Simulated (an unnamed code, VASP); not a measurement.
**TiZn3: VASP beside the unnamed code**

Contents of INCAR:

```
SYSTEM = TiZn3
  PREC = Accurate
  ENCUT = 520
  EDIFF = 1E-8
  ISMEAR = -1
  SIGMA = 0.05
  LREAL = .False.
  LASPH = .True.
  NELM = 80
  ALGO = Normal
  ISIF = 2
  LWAVE = .False.
  LCHARG = .False.
  LEFG = .True.
  NBANDS = 32
```

The input KPOINTS:

```
Automatic mesh
0
Gamma
  9 9 9
  0 0 0
```

File POSCAR:

```
TiZn3
1.0
    3.9190487312      0.0000000000      0.0000000000
    0.0000000000      3.9190487312      0.0000000000
    0.0000000000      0.0000000000      3.9190487312
Ti Zn
1 3
Direct
    0.0000000000      0.0000000000      0.0000000000
    0.0000000000      0.5000000000      0.5000000000
    0.5000000000      0.0000000000      0.5000000000
    0.5000000000      0.5000000000      0.0000000000
```

Input for the unnamed code:

```yaml
crystal:
  lattice:
    - [3.9190487312, 0.0, 0.0]
    - [0.0, 3.9190487312, 0.0]
    - [0.0, 0.0, 3.9190487312]
  atoms:
    - { symbol: Ti, position: [0.0, 0.0, 0.0] }
    - { symbol: Zn, position: [0.0, 0.5, 0.5] }
    - { symbol: Zn, position: [0.5, 0.0, 0.5] }
    - { symbol: Zn, position: [0.5, 0.5, 0.0] }
kpoints:
  mp_grid: { grid: [9, 9, 9] }
scf:
  occupations: { method: fermi_dirac, width: 0.05 }
hamiltonian:
  xc: lda
  pseudopotentials: { kind: all_electron, datasets: crystal }
output:
  forces: true
  stress: true
  eigenvalues: true
  efg: { contact_densities: true }
```

Change from the starting cell: volume scaled by 0.99, crystal datasets.

Alike in both runs: task electric field gradients; functional LDA; k mesh 9 × 9 × 9; occupations fermi-dirac, width 0.05 eV; no spin polarisation.

```csv
,VASP,unnamed code
version,VASP 6.6.1,unnamed code
potentials or method,"VASP PAW LDA potentials, release 64 (Ti_sv, Zn), cutoff 520 eV","all-electron PAW with datasets made for the crystal, scalar-relativistic"
```

The unnamed code gave:

```
pressure (GPa)                                       : -9.1
size of Vzz on the site where it differs most (V/Å²) : 40.6
```

Question: What did VASP give for the same quantities?

Answer: Pressure (GPa): -8.6; size of Vzz on the site where it differs most (V/Å²): 40.4.

LDA's correlation is that of Perdew and Zunger in VASP and of Perdew and Wang (1992) in the unnamed code. The unnamed code ran all-electron here, and VASP with PAW potentials.

Time and hardware:

- unnamed code: 9 s of wall time on 1 thread of an Intel Xeon 6975P-C (Granite Rapids), started by `dft run input.yaml --threads 1 --pin off --max-ram 4096MiB --backend cpu --events-out ev --progress --plain --runs-dir out`.

Each run was timed once on a shared host, so it is rough. A run may also have computed things that aren't shown. The unnamed code was a development build. These times show the scale of the cost.
